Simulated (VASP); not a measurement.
# SiO2 in VASP: notebook

The runs below take SiO2 through single point, with PBE+D3(BJ).

All numbers are computed with VASP 6.6.1; they aren't measurements. Logs are shortened: lines on timing, memory, paths and dates and some standing lists are left out, and cuts for length are marked.

## 1. The cell of the first run

The cell holds a slab with vacuum, 3 atoms: a = 2.615 Å, b = 2.615 Å, c = 32.000 Å, α = 90.00°, β = 90.00°, γ = 120.00°.

## 2. Single point, PBE+D3(BJ)

Contents of INCAR:

```
  PREC = Accurate
  ENCUT = 520
  EDIFF = 1E-6
  ISMEAR = 0
  SIGMA = 0.1
  LREAL = False
  LASPH = True
  NELM = 120
  ALGO = Normal
  ISIF = 2
  LWAVE = False
  LCHARG = False
  LDIPOL = True
  IDIPOL = 3
  DIPOL = 0.5 0.5 0.500
  GGA = PE
  IVDW = 12
  NBANDS = 15
  GGA_COMPAT = False
  NELMDL = -8
```

Contents of KPOINTS:

```
Automatic mesh
0
Gamma
  12 12 1
```

Contents of POSCAR:

```
SiO2
1.0
    2.6149857157      0.0000000000      0.0000000000
   -1.3074928578      2.2646440603      0.0000000000
    0.0000000000      0.0000000000     32.0000000000
Si O
1 2
Direct
    0.0000000000      0.0000000000      0.5000000000
    0.3333333333      0.6666666667      0.5339521315
    0.3333333333      0.6666666667      0.4660478685
```

Potentials or basis: VASP PAW PBE potentials, release 64 (Si, O).

The run is started by

```sh
> cat potpaw_PBE.64/Si/POTCAR potpaw_PBE.64/O/POTCAR > POTCAR
> mpirun -np 1 vasp_std > vasp.out
```

OUTCAR:

```text
PREC = Accurate
   ENCUT = 520
   EDIFF = 1E-6
   ISMEAR = 0
   LREAL = False
   LASPH = True
   NELM = 120
   ISIF = 2
   GGA = PE
   IVDW = 12
   NELMDL = -8
 IVDW          = 12

 ion  position               nearest neighbor table
   1  0.000  0.000  0.500-   2 1.86   3 1.86   2 1.86   3 1.86   2 1.86   3 1.86
   2  0.333  0.667  0.534-   1 1.86   1 1.86   1 1.86
   3  0.333  0.667  0.466-   1 1.86   1 1.86   1 1.86

  LATTYP: Found a hexagonal cell.
 ALAT       =     2.6149857157
 C/A-ratio  =    12.2371605351

  Lattice vectors:

 A1 = (   2.6149857157,   0.0000000000,   0.0000000000)
 A2 = (  -1.3074928578,   2.2646440603,   0.0000000000)
 A3 = (   0.0000000000,   0.0000000000,  32.0000000000)

Analysis of symmetry for initial positions (statically):
=====================================================================
 Subroutine PRICEL returns:
 Original cell was already a primitive cell.

 Routine SETGRP: Setting up the symmetry group for a
 hexagonal supercell.

 Subroutine GETGRP returns: Found 12 space group operations
 (whereof 12 operations were pure point group operations)
 out of a pool of 24 trial point group operations.

The static configuration has the point symmetry D_3h.

Analysis of symmetry for dynamics (positions and initial velocities):
=====================================================================
 Subroutine PRICEL returns:
 Original cell was already a primitive cell.

 Routine SETGRP: Setting up the symmetry group for a
 hexagonal supercell.

 Subroutine GETGRP returns: Found 12 space group operations
 (whereof 12 operations were pure point group operations)
 out of a pool of 24 trial point group operations.

The dynamic configuration has the point symmetry D_3h.

 Subroutine INISYM returns: Found 12 space group operations
 (whereof 12 operations are pure point group operations),
 and found     1 'primitive' translations

----------------------------------------------------------------------------------------

                                     Primitive cell

  volume of cell :     189.5044

  direct lattice vectors                    reciprocal lattice vectors
     2.614985716  0.000000000  0.000000000     0.382411267  0.220785248  0.000000000
    -1.307492858  2.264644060  0.000000000     0.000000000  0.441570496  0.000000000
     0.000000000  0.000000000 32.000000000     0.000000000  0.000000000  0.031250000

  length of vectors
     2.614985716  2.614985716 32.000000000     0.441570496  0.441570496  0.031250000

  position of ions in fractional coordinates (direct lattice)
     0.000000000  0.000000000  0.500000000
     0.333333333  0.666666667  0.533952132
     0.333333333  0.666666667  0.466047868
[... 95 lines left out ...]
  Thomas-Fermi vector in A             =   1.807069
   LORBIT       =      0    0 simple, 1 ext, 2 COOP (PROOUT), +10 PAW based schemes
   GGA     = PE    functional components
   LHFCALC =     F    Hartree Fock is set to
   AEXX    =    0.0000 exact exchange contribution
   IVDW    =    12    specifies the selected vdW correction
   LEPSILON=     F    determine dielectric tensor
   LRPA    =     F    only Hartree local field effects (RPA)
 non-spin polarized calculation
 Gauss-broadening in eV      SIGMA  =   0.10
  energy-cutoff  :      520.00
  volume of cell :      189.50
 maximum number of plane-waves:      5163
 NGX is ok and might be reduce to    20
   NGX =  9   NGY =  9   NGZ =119

 dipolmoment           0.000000      0.000000      0.000000 electrons x Angstroem

 number of electron      16.0000007 magnetization

 dipolmoment           0.000000      0.000000     -0.000000 electrons x Angstroem

 Free energy of the ion-electron system (eV)
  ---------------------------------------------------
  ext. energy  EPLUGINS =         0.00000000
  ---------------------------------------------------
  free energy    TOTEN  =       -20.49243548 eV

  energy without entropy =      -20.49243548  energy(sigma->0) =      -20.49243548

 E-fermi :  -6.2107     XC(G=0):  -1.9482

 val. band max:       -6.7072511546   @ k =   0.3333   0.3333   0.0000
 cond. band min:      -3.3459685507   @ k =   0.0000   0.0000   0.0000
 fundamental gap:      3.3612826038
 Fermi energy:        -6.2107362735

 k-point     1 :       0.0000    0.0000    0.0000
  band No.  band energies     occupation
      1     -28.3956      2.00000
      2     -25.1770      2.00000
      3     -13.2263      2.00000
      4      -8.7312      2.00000
      5      -8.7312      2.00000
      6      -7.8799      2.00000
      7      -7.3498      2.00000
      8      -7.3498      2.00000
      9      -3.3460      0.00000
     10       1.5320      0.00000
     11       1.7712      0.00000
     12       2.0972      0.00000
     13       2.2038      0.00000
     14       2.6704      0.00000
[... 311 lines left out ...]
      2     -23.2849      2.00000
      3     -14.5888      2.00000
      4     -14.3164      2.00000
      5     -11.6439      2.00000
      6     -10.8249      2.00000
      7     -10.7537      2.00000
      8      -6.7073      2.00000
      9      -1.2004      0.00000
     10       1.0740      0.00000
     11       6.6275      0.00000
     12       7.0540      0.00000
     13       8.3140      0.00000
     14       9.2734      0.00000
     15      10.0378      0.00000

------------------------ aborting loop because EDIFF is reached ----------------------------------------

 vacuum level on the upper side and lower side of the slab       (xc-potential included)        -0.074        -0.074

 Edisp (eV)   -0.40303

 E8    (eV) :    -0.1478

  FORCE on cell =-STRESS in cart. coord.  units (eV):
  Direction    XX          YY          ZZ          XY          YZ          ZX
  --------------------------------------------------------------------------------------
  -------------------------------------------------------------------------------------
  Total       0.13050     0.13050     0.04251     0.00000     0.00000    -0.00000
  in kB       1.10328     1.10328     0.35941     0.00000     0.00000    -0.00000
  external pressure =        0.86 kB  Pullay stress =        0.00 kB

 VOLUME and BASIS-vectors are now :
 -----------------------------------------------------------------------------
  energy-cutoff  :      520.00
  volume of cell :      189.50
      direct lattice vectors                 reciprocal lattice vectors
     2.614985716  0.000000000  0.000000000     0.382411267  0.220785248  0.000000000
    -1.307492858  2.264644060  0.000000000     0.000000000  0.441570496  0.000000000
     0.000000000  0.000000000 32.000000000     0.000000000  0.000000000  0.031250000

 POSITION                                       TOTAL-FORCE (eV/Angst)
 -----------------------------------------------------------------------------------
      0.00000      0.00000     16.00000        -0.000000      0.000000      0.000000
     -0.00000      1.50976     17.08647         0.000000     -0.000000      0.045455
     -0.00000      1.50976     14.91353        -0.000000      0.000000     -0.045455
 -----------------------------------------------------------------------------------
    total drift:                                0.000000     -0.000000     -0.000000

  FREE ENERGIE OF THE ION-ELECTRON SYSTEM (eV)
  ---------------------------------------------------
  free  energy   TOTEN  =       -20.8954694948 eV

  energy  without entropy=      -20.8954694948  energy(sigma->0) =      -20.89546949

 vacuum level on the upper side and lower side of the slab         2.030         2.030
```

OSZICAR:

```text
N       E                     dE             d eps       ncg     rms          rms(c)
DAV:   1     0.149087682592E+03    0.14909E+03   -0.60060E+03   610   0.779E+02
DAV:   2    -0.730794222952E+01   -0.15640E+03   -0.13696E+03  1017   0.181E+02
DAV:   3    -0.223985352087E+02   -0.15091E+02   -0.14973E+02   731   0.761E+01
DAV:   4    -0.226522755420E+02   -0.25374E+00   -0.25322E+00   752   0.111E+01
[... 13 lines left out ...]
DAV:  18    -0.204924051753E+02   -0.16444E-04   -0.16868E-06   671   0.426E-03    0.126E-03
DAV:  19    -0.204924248908E+02   -0.19715E-04   -0.43852E-07   629   0.256E-03    0.808E-04
DAV:  20    -0.204924314563E+02   -0.65655E-05   -0.13866E-07   622   0.137E-03    0.571E-04
DAV:  21    -0.204924348203E+02   -0.33639E-05   -0.72462E-08   551   0.969E-04    0.708E-05
DAV:  22    -0.204924354775E+02   -0.65721E-06   -0.15430E-08   600   0.505E-04
   1 F= -.20895469E+02 E0= -.20895469E+02  d E =-.175148E-13
```

stdout:

```text
POSCAR found type information on POSCAR SiO
 POSCAR found :  2 types and       3 ions
 scaLAPACK will be used
 LDA part: xc-table for (Slater+PW92), standard interpolation
 POSCAR, INCAR and KPOINTS ok, starting setup
 FFT: planning ... GRIDC
 FFT: planning ... GRID_SOFT
 FFT: planning ... GRID
 WAVECAR not read
 entering main loop
```

Wall time 1.9 min (1 thread of Intel Xeon 8259CL, shared host); peak memory 0.31 GiB.

Results:

```yaml
Free_energy: -20.8955 eV
Largest_force: 0.045 eV/Å
Band_gap_on_the_k_mesh: 3.36 eV (least direct gap 4.00 eV)
Dispersion_energy_per_atom: -0.134 eV
```

Forces in eV/Å, atoms in the order of the input:
```
Si   0.000  0.000  0.000
O    0.000  0.000  0.045
O    0.000  0.000 -0.045
```

## 3. Single point, PBE+D3(BJ)

Contents of INCAR:

```
SYSTEM = SiO2
PREC     = Accurate       ! precision mode
ENCUT    = 520            ! plane-wave cutoff, eV
EDIFF    = 1E-6           ! SCF threshold, eV
ISMEAR   = 0              ! smearing method
SIGMA    = 0.02           ! smearing width, eV
LREAL    = .FALSE.        ! projectors in reciprocal space
LASPH    = .TRUE.         ! aspherical terms in the spheres
NELM     = 120            ! most SCF steps
ALGO     = Normal         ! electronic algorithm
ISIF     = 2              ! what is computed and relaxed
LWAVE    = .FALSE.        ! write WAVECAR
LCHARG   = .TRUE.         ! write CHGCAR
LDIPOL   = .TRUE.       
IDIPOL   = 3            
DIPOL    = 0.5 0.5 0.500
GGA      = PE             ! functional
IVDW     = 12             ! dispersion correction
LELF     = .TRUE.         ! ELF
LVHAR    = .TRUE.       
LVACPOTAV= .TRUE.       
NBANDS   = 15             ! bands
GGA_COMPAT= .FALSE.      
NELMDL   = -8
```

Contents of KPOINTS:

```
Automatic mesh
0
G
  12 12 1
  0 0 0
```

POSCAR is that of step 2.

Potentials or basis: VASP PAW PBE potentials, release 64 (Si, O).

The run is started by

```sh
> cat potpaw_PBE.64/Si/POTCAR potpaw_PBE.64/O/POTCAR > POTCAR
> mpirun -np 1 vasp_std > vasp.out
```

Run time: 2.7 min. Hardware: 1 thread of Intel Xeon 8259CL, shared host; peak memory 0.31 GiB.

Results (log left out):

```
Free energy                            : -20.8955 eV
Largest force                          : 0.045 eV/Å
Band gap on the k mesh                 : 3.36 eV (least direct gap 4.00 eV)
Dispersion energy per atom             : -0.134 eV
Ionisation potential of the upper face : 8.75 eV
```

Forces on the atoms (eV/Å):
```
Si   0.000  0.000  0.000
O    0.000  0.000  0.045
O    0.000  0.000 -0.045
```

Levels at points of the mesh, in eV from the valence-band top:
```csv
k point,band 6,band 7,band 8,band 9,band 10,band 11
"(0.00, 0.00, 0.00)",-1.17,-0.64,-0.64,3.36,8.24,8.48
"(0.50, 0.00, 0.00)",-3.51,-1.77,-0.13,4.01,6.68,11.45
```

## 4. Single point, PBE+D3(BJ)

Contents of INCAR:

```
PREC = Accurate
ENCUT = 520
EDIFF = 1E-6
ISMEAR = 0
SIGMA = 0.02
LREAL = False
LASPH = True
NELM = 120
ALGO = Normal
ISIF = 2
LWAVE = False
LCHARG = False
LDIPOL = True
IDIPOL = 3
DIPOL = 0.5 0.5 0.500
GGA = PE
IVDW = 12
NBANDS = 15
GGA_COMPAT = False
NELMDL = -8
```

Contents of KPOINTS:

```
regular mesh
0
Gamma
  12 12 1
```

POSCAR is that of step 3.

The run is started by

```sh
> cat potpaw_PBE.64/Si/POTCAR potpaw_PBE.64/O/POTCAR > POTCAR
> mpirun -np 1 vasp_std > vasp.out
```

Wall time 2.1 min (1 thread of Intel Xeon 8259CL, shared host); peak memory 0.31 GiB.

The run converged. Its results:

```
Free energy                : -20.8955 eV
Largest force              : 0.045 eV/Å
Band gap on the k mesh     : 3.36 eV (least direct gap 4.00 eV)
Dispersion energy per atom : -0.134 eV
```

Forces in eV/Å, atoms in the order of the input:
```
Si   0.000  0.000  0.000
O    0.000  0.000  0.045
O    0.000  0.000 -0.045
```

Levels at points of the mesh, in eV from the valence-band top:
| k point | band 4 | band 5 | band 6 | band 7 | band 8 | band 9 | band 10 | band 11 | band 12 | band 13 |
| --- | --- | --- | --- | --- | --- | --- | --- | --- | --- | --- |
| (0.00, 0.00, 0.00) | -2.02 | -2.02 | -1.17 | -0.64 | -0.64 | 3.36 | 8.24 | 8.48 | 8.80 | 8.91 |
| (0.50, 0.00, 0.00) | -5.91 | -4.37 | -3.51 | -1.77 | -0.13 | 4.01 | 6.68 | 11.45 | 12.83 | 14.75 |

## 5. Single point, PBE+D3(BJ) (biaxial strain +0.020, then relaxed in part)

Contents of INCAR:

```
  PREC = Accurate
  ENCUT = 520
  EDIFF = 1E-6
  ISMEAR = 0
  SIGMA = 0.02
  LREAL = F
  LASPH = T
  NELM = 120
  ALGO = Normal
  ISIF = 2
  LWAVE = F
  LCHARG = F
  LDIPOL = T
  IDIPOL = 3
  DIPOL = 0.5 0.5 0.500
  GGA = PE
  IVDW = 12
  NBANDS = 15
  GGA_COMPAT = F
  NELMDL = -8
```

Contents of KPOINTS:

```
Automatic mesh
0
Gamma
  12 12 1
```

Contents of POSCAR:

```
SiO2
1.0
    2.6672854300      0.0000000000      0.0000000000
   -1.3336427150      2.3099369415      0.0000000000
    0.0000000000      0.0000000000     32.0000000000
Si O
1 2
Direct
    0.0000000000      0.0000000000      0.5000000000
    0.3333333333      0.6666666667      0.5340002164
    0.3333333333      0.6666666667      0.4659997836
```

The run is started by

```sh
> cat potpaw_PBE.64/Si/POTCAR potpaw_PBE.64/O/POTCAR > POTCAR
> mpirun -np 1 vasp_std > vasp.out
```

It took 94 s on 1 thread of Intel Xeon 8259CL, shared host; peak memory 0.32 GiB.

Results (log left out):

```
Free energy                : -20.8566 eV
Largest force              : 0.043 eV/Å
Band gap on the k mesh     : 2.84 eV (least direct gap 3.63 eV)
Dispersion energy per atom : -0.129 eV
```

Forces in eV/Å, atoms in the order of the input:
```
Si   0.000  0.000  0.000
O    0.000  0.000  0.043
O    0.000  0.000 -0.043
```

Levels at points of the mesh, in eV from the valence-band top:
```tsv
k point	band 6	band 7	band 8	band 9	band 10	band 11
(0.00, 0.00, 0.00)	-1.06	-0.79	-0.79	2.84	7.88	8.38
(0.50, 0.00, 0.00)	-3.61	-1.83	-0.12	3.88	6.17	10.89
```

Caveat: the cell differs from its parent crystal (biaxial strain +0.020, then relaxed in part).

[end of part 1 of 2]
